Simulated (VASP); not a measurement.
# Rh (P1) in VASP: single point with PBE

Aim: the single point of Rh with PBE.

Everything below comes from runs of VASP 6.6.1. Logs are shortened: lines on timing, memory, paths and dates and some standing lists are left out, and cuts for length are marked.

**1. The cell of the first run**

The typed cell holds 4 atoms: a = 3.748 Å, b = 3.748 Å, c = 3.748 Å, α = 90.00°, β = 90.00°, γ = 90.00°.

**2. Single point, PBE, collinear spin, zero start**

INCAR

```
PREC = Accurate
ENCUT = 500
EDIFF = 1E-6
ISMEAR = -1
SIGMA = 0.1
LREAL = False
LASPH = True
NELM = 200
ALGO = Normal
ISIF = 2
LWAVE = False
LCHARG = False
ISPIN = 2
MAGMOM = 0 0 0 0
LORBIT = 11
LMAXMIX = 4
GGA = PE
NBANDS = 42
ISYM = 0
GGA_COMPAT = False
```

KPOINTS

```
Automatic mesh
0
Gamma
  2 2 2
```

POSCAR

```
Rh
1.0
    3.7480305750      0.0000000000      0.0000000000
    0.0000000000      3.7480305750      0.0000000000
    0.0000000000      0.0000000000      3.7480305750
Rh
4
Direct
    0.0122821980      0.0072361420     -0.0074648910
    0.0090125720      0.5128361440      0.4868907490
    0.5042243510     -0.0155875120      0.5150689460
    0.5015845730      0.5051466870      0.0030903530
```

Potentials or basis: VASP PAW PBE potentials, release 64 (Rh_pv).

Launch:

```sh
> cat potpaw_PBE.64/Rh_pv/POTCAR > POTCAR
> mpirun -np 1 vasp_std > vasp.out
```

OUTCAR:

```text
PREC = Accurate
   ENCUT = 500
   EDIFF = 1E-6
   ISMEAR = -1
   LREAL = False
   LASPH = True
   NELM = 200
   ISIF = 2
   ISPIN = 2
   LORBIT = 11
   GGA = PE
   ISYM = 0

 ion  position               nearest neighbor table
   1  0.012  0.007  0.993-   3 2.57   3 2.61   4 2.62   2 2.62   4 2.63   2 2.65   2 2.65   4 2.67
                             2 2.68   4 2.68   3 2.69   3 2.73
   2  0.009  0.513  0.487-   3 2.57   4 2.59   3 2.59   1 2.62   4 2.63   1 2.65   1 2.65   4 2.67
                             1 2.68   4 2.71   3 2.72   3 2.74
   3  0.504  0.984  0.515-   4 2.56   2 2.57   1 2.57   2 2.59   1 2.61   4 2.63   4 2.67   1 2.69
                             2 2.72   1 2.73   4 2.74   2 2.74
   4  0.502  0.505  0.003-   3 2.56   2 2.59   1 2.62   2 2.63   1 2.63   3 2.63   1 2.67   2 2.67
                             3 2.67   1 2.68   2 2.71   3 2.74

IMPORTANT INFORMATION: All symmetrisations will be switched off!
NOSYMM: (Re-)initialisation of all symmetry stuff for point group C_1.

----------------------------------------------------------------------------------------

                                     Primitive cell

  volume of cell :      52.6513

  direct lattice vectors                    reciprocal lattice vectors
     3.748030575  0.000000000  0.000000000     0.266806788  0.000000000  0.000000000
     0.000000000  3.748030575  0.000000000     0.000000000  0.266806788  0.000000000
     0.000000000  0.000000000  3.748030575     0.000000000  0.000000000  0.266806788

  length of vectors
     3.748030575  3.748030575  3.748030575     0.266806788  0.266806788  0.266806788

  position of ions in fractional coordinates (direct lattice)
     0.012282198  0.007236142  0.992535109
     0.009012572  0.512836144  0.486890749
     0.504224351  0.984412488  0.515068946
     0.501584573  0.505146687  0.003090353

  ion indices of the primitive-cell ions
   primitive index   ion index
                 1           1
                 2           2
                 3           3
                 4           4

----------------------------------------------------------------------------------------

 KPOINTS: Automatic mesh

Automatic generation of k-mesh.
 Grid dimensions read from file:
 generate k-points for:    2    2    2

 Generating k-lattice:

  Cartesian coordinates                     Fractional coordinates (reciprocal lattice)
     0.133403394  0.000000000  0.000000000     0.500000000  0.000000000  0.000000000
     0.000000000  0.133403394  0.000000000     0.000000000  0.500000000  0.000000000
     0.000000000  0.000000000  0.133403394     0.000000000  0.000000000  0.500000000

  Length of vectors
     0.133403394  0.133403394  0.133403394

  Shift w.r.t. Gamma in fractional coordinates (k-lattice)
     0.000000000  0.000000000  0.000000000

 Subroutine IBZKPT returns following result:
 ===========================================

 Found      8 irreducible k-points:

 Following reciprocal coordinates:
            Coordinates               Weight
  0.000000  0.000000  0.000000      1.000000
  0.500000  0.000000  0.000000      1.000000
  0.000000  0.500000  0.000000      1.000000
  0.000000  0.000000  0.500000      1.000000
  0.500000  0.500000  0.000000      1.000000
  0.000000  0.500000  0.500000      1.000000
  0.500000  0.000000  0.500000      1.000000
  0.500000  0.500000  0.500000      1.000000
   k-points           NKPTS =      8   k-points in BZ     NKDIM =      8   number of bands    NBANDS=     42
   number of dos      NEDOS =    301   number of ions     NIONS =      4
   total plane-waves  NPLWV =  21952
   dimension x,y,z NGX =    28 NGY =   28 NGZ =   28
   dimension x,y,z NGXF=    56 NGYF=   56 NGZF=   56
   ions per type =               4
   NGX,Y,Z   is equivalent  to a cutoff of  12.42, 12.42, 12.42 a.u.
   NGXF,Y,Z  is equivalent  to a cutoff of  24.84, 24.84, 24.84 a.u.
 SYSTEM =  unknown system
   PREC   = accura    normal or accurate (medium, high low for compatibility)
   ISTART =      0    job   : 0-new  1-cont  2-samecut
   ICHARG =      2    charge: 1-file 2-atom 10-const
   ISPIN  =      2    spin polarized calculation?
   LNONCOLLINEAR =      F non collinear calculations
   LSORBIT =      F    spin-orbit coupling
   LASPH  =      T    aspherical Exc in radial PAW
   ENCUT  =  500.0 eV  36.75 Ry    6.06 a.u.   6.83  6.83  6.83*2*pi/ulx,y,z
   NELM   =    200;   NELMIN=  2; NELMDL= -5     # of ELM steps
   EDIFF  = 0.1E-05   stopping-criterion for ELM
   LREAL  =      F    real-space projection
   EDIFFG = 0.1E-04   stopping-criterion for IOM
   NSW    =      0    number of steps for IOM
   IBRION =     -1    ionic relax: 0-MD 1-quasi-New 2-CG
   NFREE  =      0    steps in history (QN), initial steepest desc. (CG)
   ISIF   =      2    stress and relaxation
   ISYM   =      0    0-nonsym 1-usesym 2-fastsym
   POTIM  = 0.5000    time-step for ionic-motion
   TEBEG  =    0.0;   TEEND  =   0.0 temperature during run
   PSTRESS=    0.0 pullay stress
   NELECT =      60.0000    total number of electrons
   NUPDOWN=      -1.0000    fix difference up-down
   EMIN   =  10.00;   EMAX   =-10.00  energy-range for DOS
   EFERMI =   0.00;   METHOD = LEGACY
   ISMEAR =    -1;   SIGMA  =   0.10  broadening in eV -4-tet -1-fermi 0-gaus
   EFERMI_NEDOS =   21; number of points for ismear=-14 and -15
   IALGO  =     38    algorithm
   IMIX   =      4    mixing-type and parameters
     AMIX     =   0.40;   BMIX     =  1.00
     AMIX_MAG =   1.60;   BMIX_MAG =  1.00
  volume/ion in A,a.u.               =      13.16        88.83
  Fermi-wavevector in a.u.,A,eV,Ry     =   1.709971  3.231377 39.783454  2.924001
  Thomas-Fermi vector in A             =   2.788356
   LORBIT       =     11    0 simple, 1 ext, 2 COOP (PROOUT), +10 PAW based schemes
   GGA     = PE    functional components
   LHFCALC =     F    Hartree Fock is set to
   AEXX    =    0.0000 exact exchange contribution
   IVDW    =     0    specifies the selected vdW correction
   LEPSILON=     F    determine dielectric tensor
   LRPA    =     F    only Hartree local field effects (RPA)
 spin polarized calculation
  energy-cutoff  :      500.00
  volume of cell :       52.65
 maximum number of plane-waves:      1357
 NGX is ok and might be reduce to    28

 number of electron      60.0000004 magnetization       0.0000177

 number of electron      60.0000004 magnetization      -0.0000080

 Free energy of the ion-electron system (eV)
  ---------------------------------------------------
  ext. energy  EPLUGINS =         0.00000000
  ---------------------------------------------------
  free energy    TOTEN  =       -29.72932877 eV

  energy without entropy =      -29.67611914  energy(sigma->0) =      -29.70272396

 E-fermi :  12.9122     XC(G=0): -14.2817

 val. band max:       12.6921077830   @ k =   0.0000   0.5000   0.0000
 cond. band min:      13.1084526064   @ k =   0.5000   0.5000   0.5000
 fundamental gap:      0.4163448234
 Fermi energy:        12.9121526229

 spin component 1

 k-point     1 :       0.0000    0.0000    0.0000
  band No.  band energies     occupation
      1     -34.4078      1.00000
      2     -34.4006      1.00000
      3     -34.3905      1.00000
      4     -33.9094      1.00000
      5     -33.9087      1.00000
      6     -33.9044      1.00000
[... 34 lines left out ...]
     41      26.3654      0.00000
     42      26.4080      0.00000

 k-point     2 :       0.5000    0.0000    0.0000
  band No.  band energies     occupation
      1     -34.1971      1.00000
      2     -34.1845      1.00000
      3     -34.1463      1.00000
      4     -34.1344      1.00000
      5     -34.0365      1.00000
      6     -33.9867      1.00000
[... 34 lines left out ...]
     41      25.9454      0.00000
     42      25.9718      0.00000

 k-point     3 :       0.0000    0.5000    0.0000
  band No.  band energies     occupation
      1     -34.2047      1.00000
      2     -34.1955      1.00000
      3     -34.1261      1.00000
      4     -34.1186      1.00000
      5     -34.0404      1.00000
      6     -33.9742      1.00000
[... 34 lines left out ...]
     41      25.9149      0.00000
     42      25.9321      0.00000

 k-point     4 :       0.0000    0.0000    0.5000
  band No.  band energies     occupation
      1     -34.1810      1.00000
      2     -34.1684      1.00000
      3     -34.1605      1.00000
      4     -34.1416      1.00000
      5     -34.0195      1.00000
      6     -33.9935      1.00000
[... 124 lines left out ...]
     41      27.0780      0.00000
     42      27.4114      0.00000

 k-point     7 :       0.5000    0.0000    0.5000
  band No.  band energies     occupation
      1     -34.2423      1.00000
      2     -34.2260      1.00000
      3     -34.2105      1.00000
      4     -34.2035      1.00000
      5     -33.9877      1.00000
      6     -33.9541      1.00000
[... 34 lines left out ...]
     41      27.3679      0.00000
     42      27.4664      0.00000

 k-point     8 :       0.5000    0.5000    0.5000
  band No.  band energies     occupation
      1     -34.4578      1.00000
      2     -34.4547      1.00000
      3     -34.4514      1.00000
      4     -34.4425      1.00000
      5     -33.7122      1.00000
      6     -33.7111      1.00000
[... 34 lines left out ...]
     41      28.2672      0.00000
     42      28.3382      0.00000
 Fermi energy:        12.9121526229

 spin component 2

 k-point     1 :       0.0000    0.0000    0.0000
  band No.  band energies     occupation
      1     -34.4078      1.00000
      2     -34.4006      1.00000
      3     -34.3905      1.00000
      4     -33.9094      1.00000
      5     -33.9088      1.00000
      6     -33.9044      1.00000
[... 34 lines left out ...]
     41      26.3681      0.00000
     42      26.4750      0.00000

 k-point     2 :       0.5000    0.0000    0.0000
  band No.  band energies     occupation
      1     -34.1971      1.00000
      2     -34.1845      1.00000
      3     -34.1463      1.00000
      4     -34.1344      1.00000
      5     -34.0365      1.00000
      6     -33.9867      1.00000
[... 34 lines left out ...]
     41      25.9454      0.00000
     42      25.9718      0.00000

 k-point     3 :       0.0000    0.5000    0.0000
  band No.  band energies     occupation
      1     -34.2047      1.00000
      2     -34.1955      1.00000
      3     -34.1261      1.00000
      4     -34.1186      1.00000
      5     -34.0404      1.00000
      6     -33.9742      1.00000
[... 34 lines left out ...]
     41      25.9149      0.00000
     42      25.9322      0.00000

 k-point     4 :       0.0000    0.0000    0.5000
  band No.  band energies     occupation
      1     -34.1810      1.00000
      2     -34.1684      1.00000
      3     -34.1605      1.00000
      4     -34.1416      1.00000
      5     -34.0195      1.00000
      6     -33.9935      1.00000
[... 124 lines left out ...]
     41      27.0780      0.00000
     42      27.4120      0.00000

 k-point     7 :       0.5000    0.0000    0.5000
  band No.  band energies     occupation
      1     -34.2423      1.00000
      2     -34.2260      1.00000
      3     -34.2105      1.00000
      4     -34.2035      1.00000
      5     -33.9877      1.00000
      6     -33.9541      1.00000
[... 34 lines left out ...]
     41      27.3683      0.00000
     42      27.4681      0.00000

 k-point     8 :       0.5000    0.5000    0.5000
  band No.  band energies     occupation
      1     -34.4578      1.00000
      2     -34.4547      1.00000
      3     -34.4514      1.00000
      4     -34.4425      1.00000
      5     -33.7122      1.00000
      6     -33.7111      1.00000
[... 34 lines left out ...]
     41      28.2438      0.00000
     42      28.2981      0.00000

------------------------ aborting loop because EDIFF is reached ----------------------------------------

  FORCE on cell =-STRESS in cart. coord.  units (eV):
  Direction    XX          YY          ZZ          XY          YZ          ZX
  --------------------------------------------------------------------------------------
  -------------------------------------------------------------------------------------
  Total        5.6246518      5.3304313      5.2707564      0.1135198     -0.1623356     -0.1997645
  in kB      171.1578619    162.2047450    160.3888425      3.4544029     -4.9398647     -6.0788248
  external PRESSURE =     164.5838165 kB  Pullay stress =       0.0000000 kB

 VOLUME and BASIS-vectors are now :
 -----------------------------------------------------------------------------
  energy-cutoff  :      500.00
  volume of cell :       52.65
      direct lattice vectors                 reciprocal lattice vectors
     3.748030575  0.000000000  0.000000000     0.266806788  0.000000000  0.000000000
     0.000000000  3.748030575  0.000000000     0.000000000  0.266806788  0.000000000
     0.000000000  0.000000000  3.748030575     0.000000000  0.000000000  0.266806788

 POSITION                                       TOTAL-FORCE (eV/Angst)
 -----------------------------------------------------------------------------------
      0.04603      0.02712      3.72005        -0.864917     -0.274654      0.922835
      0.03378      1.92213      1.82488        -0.460981     -1.589094      1.450535
      1.88985      3.68961      1.93049         0.498922      2.516123     -1.987715
      1.87995      1.89331      0.01158         0.826976     -0.652375     -0.385655
 -----------------------------------------------------------------------------------
    total drift:                               -0.000177     -0.000234     -0.000060

  FREE ENERGIE OF THE ION-ELECTRON SYSTEM (eV)
  ---------------------------------------------------
  free  energy   TOTEN  =       -29.7293287709 eV

  energy  without entropy=      -29.6761191443  energy(sigma->0) =      -29.70272396

 total charge

# of ion       s       p       d       tot
------------------------------------------
    1        0.449   6.274   7.187  13.910
    2        0.450   6.275   7.190  13.914
    3        0.451   6.275   7.194  13.920
    4        0.450   6.274   7.189  13.913
--------------------------------------------------
tot          1.799  25.099  28.759  55.657

 magnetization (x)

# of ion       s       p       d       tot
------------------------------------------
    1        0.000   0.000   0.000   0.000
    2        0.000   0.000  -0.000   0.000
    3        0.000   0.000  -0.000   0.000
    4       -0.000  -0.000  -0.000  -0.000
--------------------------------------------------
tot          0.000   0.000  -0.000  -0.000
```

Run time: 54 s. Hardware: 1 thread of Intel Xeon 8481C, shared host; peak memory 0.17 GiB.

What came out:

- Free energy: -29.7293 eV
- Pressure: 16.5 GPa
- Largest force: 3.245 eV/Å
- Band gap on the k mesh: zero (filled and empty bands overlap)
- Net moment: 0.00 μB per cell
- Valence electrons inside the program's atomic spheres: Rh 13.91, 13.92 (each value once)

Forces in eV/Å, atoms in the order of the input:
```
Rh  -0.865 -0.275  0.923
Rh  -0.461 -1.589  1.451
Rh   0.499  2.516 -1.988
Rh   0.827 -0.652 -0.386
```

Caveat: the k points lie up to 0.84 Å⁻¹ apart, too coarse for converged energies and pressures of a metal; forces of over 1 eV/Å act on the atoms, so gaps and moduli don't describe the material at rest.

The gap in the log of VASP goes by the Fermi energy; the results here count the filled bands.